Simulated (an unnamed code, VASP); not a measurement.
**Two plane-wave programs on Cd3O**

INCAR

```
SYSTEM = Cd3O
PREC = Accurate ; ENCUT = 600
EDIFF = 1E-7 ; ISMEAR = 0
SIGMA = 0.2 ; LREAL = .False.
LASPH = .True. ; NELM = 120
ALGO = Normal ; ISIF = 3
LWAVE = .False. ; LCHARG = .False.
GGA = PE ; IBRION = 2
NSW = 36 ; EDIFFG = -0.08
GGA_COMPAT = .False. ; NELMIN = 4
```

File KPOINTS:

```
regular mesh
0
Gamma
  3 3 4
  0 0 0
```

File POSCAR:

```
Cd3O
1.0
    5.9903582400      0.0000000000      0.0000000000
    0.0000000000      5.9903582400      0.0000000000
    0.0000000000      0.0000000000      4.2664688600
Cd O
6 2
Direct
    0.7630860100      0.2630860100      0.0000000000
    0.2369139900      0.7369139900      0.0000000000
    0.2630860100      0.2369139900      0.0000000000
    0.7369139900      0.7630860100      0.0000000000
    0.5000000000      0.5000000000      0.5000000000
    0.0000000000      0.0000000000      0.5000000000
    0.0000000000      0.5000000000      0.5000000000
    0.5000000000      0.0000000000      0.5000000000
```

Input for the unnamed code:

```yaml
crystal:
  lattice:
    - [5.99035824, 0.0, 0.0]
    - [0.0, 5.99035824, 0.0]
    - [0.0, 0.0, 4.26646886]
  atoms:
    - { symbol: Cd, position: [0.76308601, 0.26308601, 0.0] }
    - { symbol: Cd, position: [0.23691399, 0.73691399, 0.0] }
    - { symbol: Cd, position: [0.26308601, 0.23691399, 0.0] }
    - { symbol: Cd, position: [0.73691399, 0.76308601, 0.0] }
    - { symbol: Cd, position: [0.5, 0.5, 0.5] }
    - { symbol: Cd, position: [0.0, 0.0, 0.5] }
    - { symbol: O, position: [0.0, 0.5, 0.5] }
    - { symbol: O, position: [0.5, 0.0, 0.5] }
basis:
  ecutwfc: 420
kpoints:
  mp_grid: { grid: [3, 3, 4] }
hamiltonian:
  xc: pbe
scf:
  occupations: { method: gaussian, width: 0.2 }
  lower_state_search: "off"
output:
  forces: true
  stress: true
  eigenvalues: true
relax:
  adjacent_minimum: "off"
  f_tol: 0.08
  max_steps: 16
  cell: { stress_tol: 0.8 }
```

Change from the starting cell: species swapped into the AlPt3 type (P4/mbm, No. 127).

Alike in both runs: task relaxation of cell and atoms; functional PBE; k mesh 3 × 3 × 4; occupations gaussian, width 0.2 eV; no spin polarisation.

|  | VASP | unnamed code |
| --- | --- | --- |
| version | VASP 6.6.1 | unnamed code |
| potentials or method | VASP PAW PBE potentials, release 64 (Cd, O) | scalar-relativistic, plane waves, PAW |
| plane-wave cutoff (eV) | 600 | 420 |
| valence electrons in the cell | 84 | 132 |

|  | VASP | unnamed code | unnamed code less VASP |
| --- | --- | --- | --- |
| gap on the k mesh at the Fermi level, each at its own relaxed structure (eV) | none | none | - |
| relaxed volume (Å³/atom) | 18.33 | 20.12 | +1.796 |
| relaxed length of the cell vector where the two differ most in proportion (Å) | 4.752 | 3.143 | -1.6093 |

A gap of «none» marks a metal or a gap that the smearing closes. One of these differences is far larger than is usual between the two programs; its cause wasn't traced. VASP's potentials hold 84 valence electrons a cell and the unnamed code's 132, so a difference there can come from the potentials and not from the codes.

The k mesh is coarse, so the values compare programs but aren't converged.

Cost of the runs:

|  | unnamed code | VASP |
| --- | --- | --- |
| wall time | 52 s | not given |
| run on | 1 thread | 1 core |
| processor | AMD EPYC 9R45 (Zen 5) | virtual AMD Turin |
| launch command | `dft run input.yaml --threads 1 --pin off --max-ram 2560MiB --backend cpu --events-out ev --progress --plain --runs-dir out` | `mpirun -np 1 vasp_std > vasp.out` |

Each run was timed once on a shared host, so it is rough. The unnamed code's time covers its whole relaxation, of 17 steps. The unnamed code was a development build. These times show the scale of the cost.
